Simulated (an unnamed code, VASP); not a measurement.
One calculation of TiNi, two programs

```xyz
4
Lattice="3.8969 0.0000 0.0000 0.0000 3.8969 0.0000 0.0000 0.0000 3.7076" Properties=species:S:1:pos:R:3 pbc="T T T"
Ni    0.0000    0.0000    0.0000
Ni    1.9485    1.9485    0.0000
Ti    1.9485    0.0000    1.9250
Ti    0.0000    1.9485    1.7826
```

Alike in both runs: task single point; functional PBEsol; k mesh 7 × 7 × 7; occupations fermi-dirac, width 0.05 eV; collinear spin.

```csv
,VASP,unnamed code
version,VASP 6.6.1,unnamed code
potentials or method,"VASP PAW PBE potentials, release 64 (Ni, Ti_sv)",unnamed-code PAW
plane-wave cutoff (eV),520,420
valence electrons in the cell,44,60
```

The unnamed code gave:

| Property | Result |
| --- | --- |
| gap on the k mesh at the Fermi level (eV) | none |
| pressure (GPa) | -12.9 |
| traceless stress, the component that is largest in VASP (GPa) | -3.00 |
| rms of the force components (eV/Å) | 0.019 |
| net moment per atom (μB) | 0.00 |

Problem. What did VASP give for the same quantities?

Solution. gap on the k mesh at the Fermi level (eV): none; pressure (GPa): -12.8; traceless stress, the component that is largest in VASP (GPa): -3.09; rms of the force components (eV/Å): 0.017; net moment per atom (μB): 0.00.

VASP's potentials were made for PBE, not for PBEsol. Atom by atom the forces differ by 0.001 eV/Å (rms over components). A gap of «none» marks a metal or a gap that the smearing closes. VASP's potentials hold 44 valence electrons a cell and the unnamed code's 60, so a difference there can come from the potentials and not from the codes.

Run times:

|  | VASP | unnamed code |
| --- | --- | --- |
| wall time | not given | 18 s |
| run on | 1 core | 1 thread |
| processor | Intel Xeon 6975P-C (Granite Rapids) | Intel Xeon at 2.3 GHz |
| launch command | `mpirun -np 1 vasp_std > vasp.out` | `dft run input.yaml --threads 1 --pin off --max-ram 3584MiB --backend cpu --events-out ev --progress --plain --runs-dir out` |

Each time is that of a single run on a host shared with other jobs, which can slow it. A time includes anything else that the run computed. The unnamed code was a development build. These times show the scale of the cost.
